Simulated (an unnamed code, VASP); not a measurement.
ScTa3F in VASP and in the unnamed code

```
CELL_PARAMETERS angstrom
3.90786 0.00000 0.00000
0.00000 3.90786 0.00000
0.00000 0.00000 4.95061
ATOMIC_POSITIONS crystal
Sc 0.00000 0.00000 0.00000
Ta 0.00000 0.50000 0.50000
Ta 0.50000 0.00000 0.50000
Ta 0.50000 0.50000 0.10760
F 0.50000 0.50000 0.66500
```

Change from the starting cell: species swapped into the PrBPt3 type (P4mm, No. 99).

Alike in both runs: task relaxation of cell and atoms; functional PBE; k mesh 4 × 4 × 4; occupations gaussian, width 0.1 eV; no spin polarisation.

|  | VASP | unnamed code |
| --- | --- | --- |
| version | VASP 6.6.1 | unnamed code |
| potentials or method | VASP PAW PBE potentials, release 64 (Sc_sv, Ta_pv, F), cutoff 600 eV | scalar-relativistic, plane waves, PAW |
| valence electrons in the cell | 51 | 57 |

The unnamed code gave:

```
gap on the k mesh at the Fermi level, each at its own relaxed structure (eV) : none
relaxed volume (Å³/atom)                                                     : 18.44
relaxed length of the cell vector where the two differ most in proportion (Å)              : 5.599
```

Which values does VASP return?

gap on the k mesh at the Fermi level, each at its own relaxed structure (eV): none; relaxed volume (Å³/atom): 18.45; relaxed length of the cell vector where the two differ most in proportion (Å): 5.618.

A gap of «none» marks a metal or a gap that the smearing closes. VASP's potentials hold 51 valence electrons a cell and the unnamed code's 57, so a difference there can come from the potentials and not from the codes.

The k mesh is coarse, so the values compare programs but aren't converged. Spin-orbit coupling is off throughout. Noted on VASP's run: the volume moved by over 15 %.

Wall times: PBE cell relaxation in the unnamed code, 2 min on one thread of Intel Xeon at 2.5 GHz (Skylake/Cascade Lake). The times give a sense of scale, and aren't a controlled comparison. The hosts were shared with other jobs. The unnamed code was a development build.
